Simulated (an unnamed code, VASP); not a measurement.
Two plane-wave programs on Al12H

INCAR

```
ALGO     = Normal         # electronic algorithm
DIPOL    = 0.5 0.5 0.307
EDIFF    = 1E-6           # SCF threshold, eV
ENCUT    = 520            # plane-wave cutoff, eV
GGA      = PS             # functional
IDIPOL   = 3            
ISIF     = 2              # what is computed and relaxed
ISMEAR   = 0              # smearing method
LASPH    = True           # aspherical terms in the spheres
LCHARG   = False          # write CHGCAR
LDIPOL   = True         
LREAL    = False          # projectors in reciprocal space
LWAVE    = False          # write WAVECAR
NBANDS   = 30             # bands
NELM     = 80             # most SCF steps
PREC     = Accurate       # precision mode
SIGMA    = 0.1            # smearing width, eV
```

Contents of KPOINTS:

```
k-points
0
Gamma
  5 5 1
```

POSCAR

```
Al12H
1.0
    5.6788540124      0.0000000000      0.0000000000
    0.0000000000      5.6788540124      0.0000000000
    0.0000000000      0.0000000000     21.1413451746
Al H
12 1
Direct
    0.2500000000      0.2500000000      0.1892027195
    0.2500000000      0.7500000000      0.1892027195
    0.7500000000      0.2500000000      0.1892027195
    0.7500000000      0.7500000000      0.1892027195
    0.0000000000      0.0000000000      0.2870821533
    0.0000000000      0.5000000000      0.2870821533
    0.5000000000      0.0000000000      0.2870821533
    0.5000000000      0.5000000000      0.2870821533
    0.2500000000      0.2500000000      0.3850911618
    0.2500000000      0.7500000000      0.3850911618
    0.7500000000      0.2500000000      0.3850911618
    0.7500000000      0.7500000000      0.3850911618
    0.5000000000      0.5000000000      0.5397643849
```

Input for the unnamed code:

```yaml
crystal:
  lattice:
    - [5.6788540124, 0.0, 0.0]
    - [0.0, 5.6788540124, 0.0]
    - [0.0, 0.0, 21.1413451746]
  atoms:
    - { symbol: Al, position: [0.25, 0.25, 0.1892027195] }
    - { symbol: Al, position: [0.25, 0.75, 0.1892027195] }
    - { symbol: Al, position: [0.75, 0.25, 0.1892027195] }
    - { symbol: Al, position: [0.75, 0.75, 0.1892027195] }
    - { symbol: Al, position: [0.0, 0.0, 0.2870821533] }
    - { symbol: Al, position: [0.0, 0.5, 0.2870821533] }
    - { symbol: Al, position: [0.5, 0.0, 0.2870821533] }
    - { symbol: Al, position: [0.5, 0.5, 0.2870821533] }
    - { symbol: Al, position: [0.25, 0.25, 0.3850911618] }
    - { symbol: Al, position: [0.25, 0.75, 0.3850911618] }
    - { symbol: Al, position: [0.75, 0.25, 0.3850911618] }
    - { symbol: Al, position: [0.75, 0.75, 0.3850911618] }
    - { symbol: H, position: [0.5, 0.5, 0.5397643849] }
basis:
  ecutwfc: 420
kpoints:
  mp_grid: { grid: [5, 5, 1] }
hamiltonian:
  xc: pbesol
scf:
  occupations: { method: gaussian, width: 0.1 }
output:
  forces: true
  eigenvalues: true
efield:
  axis: 3
  dipole_correction: true
  ramp_width: 0.04
```

Alike in both runs: task single point; functional PBEsol; k mesh 5 × 5 × 1; occupations gaussian, width 0.1 eV; no spin polarisation.

|  | VASP | unnamed code |
| --- | --- | --- |
| version | VASP 6.6.1 | unnamed code |
| potentials or method | VASP PAW PBE potentials, release 64 (Al, H) | scalar-relativistic, plane waves, PAW |
| plane-wave cutoff (eV) | 520 | 420 |
| valence electrons in the cell | 37 | 37 |

|  | VASP | unnamed code | unnamed code less VASP |
| --- | --- | --- | --- |
| gap on the k mesh at the Fermi level (eV) | none | none | - |
| rms of the force components (eV/Å) | 0.115 | 0.115 | -0.0001 |

VASP's potentials were made for PBE, not for PBEsol. Atom by atom the forces differ by 0.000 eV/Å (rms over components). A gap of «none» marks a metal or a gap that the smearing closes.

Time and hardware:

|  | unnamed code | VASP |
| --- | --- | --- |
| wall time | 9.7 s | not given |
| run on | 1 thread | 1 core |
| processor | Intel Xeon Platinum 8259CL (Skylake/Cascade Lake) | Intel Xeon Platinum 8559C (Emerald Rapids) |
| launch command | `dft run input.yaml --threads 1 --pin off --max-ram 3072MiB --backend cpu --events-out ev --progress --plain --runs-dir out` | `mpirun -np 1 vasp_std > vasp.out` |

Each time is that of a single run on a host shared with other jobs, which can slow it. A run may also have computed things that aren't shown. The unnamed code was a development build.
